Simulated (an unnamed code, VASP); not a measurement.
# Two plane-wave programs on C

```
CELL_PARAMETERS angstrom
2.54776 0.00000 0.00000
-1.27388 2.20642 0.00000
0.00000 0.00000 7.83066
ATOMIC_POSITIONS crystal
C 0.00000 0.00000 0.09001
C 0.00000 0.00000 0.59001
C 0.00000 0.00000 0.40999
C 0.00000 0.00000 0.90999
C 0.33333 0.66667 0.15782
C 0.66667 0.33333 0.65782
C 0.33333 0.66667 0.34218
C 0.66667 0.33333 0.84218
```

Change from the starting cell: mode 21 frozen in at -0.024 Å, strain +e along z and -e/2 along x and y -0.0467.

Alike in both runs: task single point; functional LDA; k mesh 12 × 12 × 4; occupations gaussian, width 0.05 eV; no spin polarisation.

|  | VASP | unnamed code |
| --- | --- | --- |
| version | VASP 6.6.1 | unnamed code |
| potentials or method | VASP PAW LDA potentials, release 64 (C), cutoff 520 eV | scalar-relativistic, plane waves, PAW |
| valence electrons in the cell | 32 | 32 |

```csv
,VASP,unnamed code,unnamed code less VASP
gap on the k mesh at the Fermi level (eV),3.32,3.33,+0.014
least direct gap on the mesh (eV),3.76,3.76,+0.003
pressure (GPa),9.2,7.5,-1.67
"traceless stress, the component that is largest in VASP (GPa)",72.87,72.42,-0.449
rms of the force components (eV/Å),1.542,1.526,-0.0158
```

LDA's correlation is that of Perdew and Zunger in VASP and of Perdew and Wang (1992) in the unnamed code. Atom by atom the forces differ by 0.016 eV/Å (rms over components).

Run times:

|  | VASP | unnamed code |
| --- | --- | --- |
| wall time | not given | 4.6 s |
| run on | 1 core | 2 threads |
| processor | AMD EPYC 7R43 (Zen 3) | Arm Neoverse N1 |
| launch command | `mpirun -np 1 vasp_std > vasp.out` | `dft run input.yaml --threads 2 --pin off --max-ram 4096MiB --backend cpu --events-out ev --progress --plain --runs-dir out` |

Each run was timed once on a host shared with other jobs, which can slow it. A time includes anything else that the run computed. The unnamed code was a development build. These times show the scale of the cost.
